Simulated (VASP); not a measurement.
# SnTe: single point with LDA

Crystal: SnTe.

```
Sn Te
1.0
     0.00000    3.15085    3.15085
     3.15085    0.00000    3.15085
     3.15085    3.15085    0.00000
Sn Te
1 1
Direct
  0.00000 0.00000 0.00000
  0.50000 0.50000 0.50000
```

```json
{
 "Program": "VASP 6.6.1",
 "Task": "single point",
 "Functional": "LDA",
 "Potentials or basis": "VASP PAW LDA potentials, release 64 (Sn_d, Te)",
 "Cutoff": "500 eV",
 "k mesh": "6 × 6 × 6",
 "Occupations": "gaussian, width 0.01 eV",
 "Spin": "no spin polarisation"
}
```

| Quantity | Value |
| --- | --- |
| Pressure | -1.5 GPa |
| Band gap on the k mesh | 0.12 eV |

Levels at points of the mesh, in eV from the valence-band top:
```
           k point  band 8  band 9  band 10  band 11  band 12  band 13
(0.00, 0.00, 0.00)   -2.07   -2.07    -2.07     3.34     3.34     3.34
(0.50, 0.00, 0.00)   -1.72   -1.72     0.00     0.12     0.39     0.39
(0.50, 0.50, 0.00)   -5.51   -3.67    -3.67     2.23     4.90     4.90
```

Run time: 8.9 s on 1 thread of AMD EPYC 7R13 Processor (Zen 3) (shared host), peak memory 0.13 GiB.

Caveat: semilocal functionals underestimate gaps, and a narrow one can read as zero; spin-orbit coupling is left out, which moves the levels of the heavy elements. A k mesh can miss the band edges.
